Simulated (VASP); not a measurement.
A run of VASP 6.6.1:

Contents of INCAR:

```
  PREC = Accurate
  ENCUT = 600
  EDIFF = 1E-6
  ISMEAR = 0
  SIGMA = 0.01
  LREAL = False
  LASPH = True
  NELM = 120
  ALGO = Normal
  ISIF = 2
  LWAVE = False
  LCHARG = False
  GGA = PE
  NBANDS = 23
  GGA_COMPAT = False
```

KPOINTS

```
Automatic mesh
0
Gamma
  4 4 4
```

The input POSCAR:

```
RbNaF2
1.0
    1.7868266311      1.0316248365      6.0682659587
   -1.7868266311      1.0316248365      6.0682659587
    0.0000000000     -2.0632496730      6.0682659587
Na Rb F
1 1 2
Direct
    1.0000000000      0.0000000000      0.0000000000
    0.5000000000      0.5000000000      0.5000000000
    0.2654701795      0.2654701795      0.2654701795
    0.7345298205      0.7345298205      0.7345298205
```

Potentials or basis: VASP PAW PBE potentials, release 64 (Na_pv, Rb_sv, F).

Run with:

```bash
$ cat potpaw_PBE.64/Na_pv/POTCAR potpaw_PBE.64/Rb_sv/POTCAR potpaw_PBE.64/F/POTCAR > POTCAR
$ mpirun -np 1 vasp_std > vasp.out
```

Hardware: 1 thread of Intel(R) Xeon(R) Processor (Emerald Rapids), on a shared host.

Problem. How long does it take, and how much memory?

Solution. Wall time 100 s on 1 thread of Intel(R) Xeon(R) Processor (Emerald Rapids) (shared host), peak memory 0.38 GiB. Counts: scf iterations 14, k points 13.
